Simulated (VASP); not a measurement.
Here is a VASP 6.6.1 calculation.

INCAR

```
ALGO = Normal ; DIPOL = 0.5 0.5 0.514
EDIFF = 1E-7 ; EDIFFG = -0.006
ENCUT = 450 ; GGA = PS
GGA_COMPAT = False ; IBRION = 2
IDIPOL = 3 ; ISIF = 2
ISMEAR = 0 ; IVDW = 13
LASPH = True ; LCHARG = False
LDIPOL = True ; LREAL = False
LWAVE = False ; NELM = 120
NELMDL = -8 ; NELMIN = 4
NSW = 90 ; PREC = Accurate
SIGMA = 0.04
```

File KPOINTS:

```
k-points
0
Gamma
  12 12 1
```

POSCAR

```
BPWS2
1.0
    3.1631428265      0.0000000000      0.0000000000
   -1.5815714133      2.7393620136      0.0000000000
    0.0000000000      0.0000000000     21.3400000000
S W B P
2 1 1 1
Selective dynamics
Direct
    0.6666670000      0.3333330000      0.3514526710  F F T
    0.6666670000      0.3333330000      0.4985941893  T T T
    0.3333330000      0.6666670000      0.4250234302  T T T
    0.3333330000      0.6666670000      0.6485473290  F F T
    0.0000000000      0.0000000000      0.6485473290  T T T
```

Potentials or basis: VASP PAW PBE potentials, release 64 (S, W_sv, B, P).

Launch:

```bash
$ cat potpaw_PBE.64/S/POTCAR potpaw_PBE.64/W_sv/POTCAR potpaw_PBE.64/B/POTCAR potpaw_PBE.64/P/POTCAR > POTCAR
$ mpirun -np 1 vasp_std > vasp.out
```

What does it give for the band gap on the k mesh?

0.77 eV.

Predict the dispersion energy per atom.

-0.174 eV.

Predict the energy gained by relaxing.

0.9 meV/atom.

Step by step:
| step | energy change (eV) | largest force on free atoms (eV/Å) | pressure (GPa) |
| --- | --- | --- | --- |
| 1 | 0.0000 | 0.2122 | -0.41 |
| 2 | -0.0022 | 0.0605 | -0.12 |
| 3 | -0.0023 | 0.0593 | -0.08 |
| 4 | -0.0025 | 0.0492 | -0.09 |
| 5 | -0.0028 | 0.0390 | -0.09 |
| 6 | -0.0027 | 0.0894 | -0.11 |
| 7 | -0.0029 | 0.0530 | -0.10 |
| 8 | -0.0030 | 0.0303 | -0.10 |
| 9 | -0.0030 | 0.0315 | -0.10 |
| 10 | -0.0030 | 0.0309 | -0.10 |
| 11 | -0.0031 | 0.0297 | -0.10 |
| 12 | -0.0033 | 0.0264 | -0.10 |
| 13 | -0.0037 | 0.0208 | -0.10 |
| 14 | -0.0042 | 0.0299 | -0.10 |
| 15 | -0.0039 | 0.0545 | -0.09 |
| 16 | -0.0043 | 0.0374 | -0.10 |
| 17 | -0.0042 | 0.0583 | 0.01 |
| 18 | -0.0043 | 0.0109 | -0.05 |
| 19 | -0.0043 | 0.0129 | -0.05 |
| 20 | -0.0043 | 0.0425 | -0.03 |
| 21 | -0.0043 | 0.0014 | -0.05 |

Caveat: the PAW data sets were made with another functional, which shifts forces and pressure a little; spin-orbit coupling is left out, which moves the levels of the heavy elements.

Time and hardware: the PBEsol+D4 relaxation behind this (5 atoms in its input) took 13 min of wall time on one MPI rank of AMD EPYC 7R43 (Zen 3). The host was shared with other jobs.
